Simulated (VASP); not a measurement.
The system is CdO.

```xyz
2
Lattice="0.0000 2.3337 2.3337 2.3337 0.0000 2.3337 2.3337 2.3337 0.0000" Properties=species:S:1:pos:R:3 pbc="T T T"
Cd    0.0000    0.0000    0.0000
O     2.3337    2.3337    2.3337
```

Base run:

| Property | Result |
| --- | --- |
| Program | VASP 6.6.1 |
| Functional | BLYP |
| Potentials or basis | VASP PAW PBE potentials, release 64 (Cd, O) |
| Cutoff | 600 eV |
| k mesh | 10 × 10 × 10 |
| Occupations | fermi-dirac, width 0.05 eV |
| Spin | no spin polarisation |

Its results: band gap on the k mesh zero (bands 9 and 10 overlap by 0.24 eV); pressure 17.0 GPa.

Task: The run is repeated on the same cell with these changes: functional from BLYP to revPBE; dispersion from none to D4. What comes out?

Result: Band gap on the k mesh zero (bands 9 and 10 overlap by 0.33 eV); pressure 7.1 GPa.

Several settings changed at once.

Caveats: the cell stands under pressure; semilocal functionals underestimate gaps, so a narrow gap can read as zero; the PAW data sets were made with another functional, which shifts forces and pressure a little.

Wall-clock times with 2 atoms in the input: revPBE+D4 single point, 19 s on one MPI rank of AMD EPYC 9R14 (Zen 4); BLYP single point, 57 s on one MPI rank of AMD EPYC 7R43 (Zen 3). Launch command: `mpirun -np 1 vasp_std > vasp.out`. Each time covers all that its run computed. The hosts were shared with other jobs, which can slow a run.
